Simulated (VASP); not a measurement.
Set up this calculation in VASP 6.6.1, as the native input.

| Property | Result |
| --- | --- |
| Task | relaxation of cell and atoms |
| Functional | PBE |
| Potentials or basis | VASP PAW PBE potentials, release 64 (Si, C) |
| Cutoff | 600 eV |
| k mesh | 4 × 4 × 4 |
| Occupations | gaussian, width 0.2 eV |
| Spin | no spin polarisation |
| Dipole correction | no |
| Further INCAR settings | ALGO = Normal; EDIFF = 1e-07; IBRION = 2; EDIFFG = -0.08; NSW = 36; ISIF = 3 |

The structure of Si4C3 lies in POSCAR:

```
Si4C3
1.0
    4.5550000000      0.0000000000      0.0000000000
    0.0000000000      4.5550000000      0.0000000000
    0.0000000000      0.0000000000      4.5550000000
Si C
4 3
Direct
    0.7500000000      0.7500000000      0.2500000000
    0.2500000000      0.2500000000      0.2500000000
    0.7500000000      0.2500000000      0.7500000000
    0.2500000000      0.7500000000      0.7500000000
    0.5000000000      0.0000000000      0.5000000000
    0.0000000000      0.5000000000      0.5000000000
    0.5000000000      0.5000000000      0.0000000000
```

This cell differs from its parent crystal: atoms taken out.

One way to write it, as run:

INCAR

```
ALGO = Normal ; EDIFF = 1E-7
EDIFFG = -0.08 ; ENCUT = 600
GGA = PE ; GGA_COMPAT = False
IBRION = 2 ; ISIF = 3
ISMEAR = 0 ; LASPH = True
LCHARG = False ; LREAL = False
LWAVE = False ; NELM = 120
NELMIN = 4 ; NSW = 36
PREC = Accurate ; SIGMA = 0.2
```

KPOINTS

```
k-points
0
Gamma
  4 4 4
```

Potentials or basis: VASP PAW PBE potentials, release 64 (Si, C).

Launch:

```console
$ cat potpaw_PBE.64/Si/POTCAR potpaw_PBE.64/C/POTCAR > POTCAR
$ mpirun -np 1 vasp_std > vasp.out
```

Results of the run:

| Property | Result |
| --- | --- |
| Relaxed volume | 11.82 Å³/atom |
| Relaxed cell | a = 4.357 Å, b = 4.357 Å, c = 4.357 Å, α = 90.00°, β = 90.00°, γ = 90.00° |
| Space group after relaxing (to 0.1 Å) | P-43m (No. 215) |
| Energy gained by relaxing | 92.5 meV/atom |
| Ionic steps | 6 |
| Pressure after relaxing | 0.2 GPa |
| Band gap on the k mesh | zero (bands 14 and 15 overlap by 2.49 eV) |

Caveat: the cell differs from its parent crystal (atoms taken out).

It took 120 s on 1 thread of Intel Xeon 8481C, with other jobs on the host, peak memory 0.21 GiB.
